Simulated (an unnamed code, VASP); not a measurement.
## One calculation of Pt, two programs

```xyz
1
Lattice="0.2920 2.1122 2.1122 2.1122 0.2920 2.1122 2.1122 2.1122 0.2920" Properties=species:S:1:pos:R:3 pbc="T T T"
Pt    0.0000    0.0000    0.0000
```

Change from the starting cell: equal engineering shear yz, xz and xy +0.1500, equal normal strain along x, y and z +0.0100.

Alike in both runs: task single point; functional LDA; k mesh 20 × 20 × 20; occupations gaussian, width 0.15 eV; no spin polarisation.

|  | VASP | unnamed code |
| --- | --- | --- |
| version | VASP 6.6.1 | unnamed code |
| potentials or method | VASP PAW LDA potentials, release 64 (Pt), cutoff 520 eV | scalar-relativistic, plane waves, PAW |
| valence electrons in the cell | 10 | 18 |

```tsv
	VASP	unnamed code	unnamed code less VASP
gap on the k mesh at the Fermi level (eV)	none	none	-
pressure (GPa)	13.9	13.1	-0.81
traceless stress, the component that is largest in VASP (GPa)	-16.48	-16.12	+0.366
```

LDA's correlation is that of Perdew and Zunger in VASP and of Perdew and Wang (1992) in the unnamed code. A gap of «none» marks a metal or a gap that the smearing closes. VASP's potentials hold 10 valence electrons a cell and the unnamed code's 18, so a difference there can come from the potentials and not from the codes.

Neither program's run includes spin-orbit coupling.

Run times:

|  | VASP | unnamed code |
| --- | --- | --- |
| wall time | not given | 7.4 s |
| run on | 1 core | 1 thread |
| processor | Intel Xeon 6975P-C (Granite Rapids) | Intel Xeon 6975P-C (Granite Rapids) |
| launch command | `mpirun -np 1 vasp_std > vasp.out` | `dft run input.yaml --threads 1 --pin off --max-ram 2048MiB --backend cpu --events-out ev --progress --plain --runs-dir out` |

Each run was timed once on a shared host, so it is rough. A run may also have computed things that aren't shown. The unnamed code was a development build. These times show the scale of the cost.
